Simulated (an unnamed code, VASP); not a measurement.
## MgO: VASP beside the unnamed code

Contents of INCAR:

```
PREC = Accurate
ENCUT = 520
EDIFF = 1E-6
ISMEAR = 0
SIGMA = 0.02
LREAL = F
LASPH = T
NELM = 120
ALGO = Normal
ISIF = 2
LWAVE = F
LCHARG = F
LDIPOL = T
IDIPOL = 3
DIPOL = 0.5 0.5 0.500
GGA = CA
NBANDS = 11
GGA_COMPAT = F
NELMDL = -8
```

KPOINTS

```
regular mesh
0
Gamma
  9 9 1
```

POSCAR

```
MgO
1.0
    3.3330000000      0.0000000000      0.0000000000
   -1.6665000000      2.8864626708      0.0000000000
    0.0000000000      0.0000000000     28.0000000000
Mg O
1 1
Direct
    0.3333333333      0.6666666667      0.5101964286
    0.6666666667      0.3333333333      0.4898035714
```

Input for the unnamed code:

```yaml
crystal:
  lattice:
    - [3.333, 0.0, 0.0]
    - [-1.6665, 2.8864626708, 0.0]
    - [0.0, 0.0, 28.0]
  atoms:
    - { symbol: Mg, position: [0.3333333333, 0.6666666667, 0.5101964286] }
    - { symbol: O, position: [0.6666666667, 0.3333333333, 0.4898035714] }
  periodic: [true, true, false]
basis:
  ecutwfc: 420
kpoints:
  mp_grid: { grid: [9, 9, 1] }
hamiltonian:
  xc: lda
scf:
  occupations: { method: gaussian, width: 0.02 }
output:
  forces: true
  stress: true
  eigenvalues: true
```

Alike in both runs: task single point; functional LDA; k mesh 9 × 9 × 1; occupations gaussian, width 0.02 eV; no spin polarisation.

|  | VASP | unnamed code |
| --- | --- | --- |
| version | VASP 6.6.1 | unnamed code |
| potentials or method | VASP PAW LDA potentials, release 64 (Mg, O), cutoff 520 eV | scalar-relativistic, plane waves, PAW |
| valence electrons in the cell | 8 | 16 |

|  | VASP | unnamed code | unnamed code less VASP |
| --- | --- | --- | --- |
| gap on the k mesh at the Fermi level (eV) | 1.72 | 1.74 | +0.019 |
| least direct gap on the mesh (eV) | 1.72 | 1.74 | +0.019 |
| rms of the force components (eV/Å) | 1.769 | 1.746 | -0.0225 |

LDA's correlation is that of Perdew and Zunger in VASP and of Perdew and Wang (1992) in the unnamed code. Atom by atom the forces differ by 0.023 eV/Å (rms over components). VASP's potentials hold 8 valence electrons a cell and the unnamed code's 16, so a difference there can come from the potentials and not from the codes.

Time and hardware:

- unnamed code: 0.7 s of wall time on 4 threads of an Intel Xeon 6975P-C (Granite Rapids), started by `dft run input.yaml --threads 4 --pin off --max-ram 12288MiB --backend cpu --events-out ev --progress --plain --runs-dir out`.

Each time is that of a single run on a shared host, so it is rough. A time includes anything else that the run computed. The unnamed code was a development build. These times show the scale of the cost.
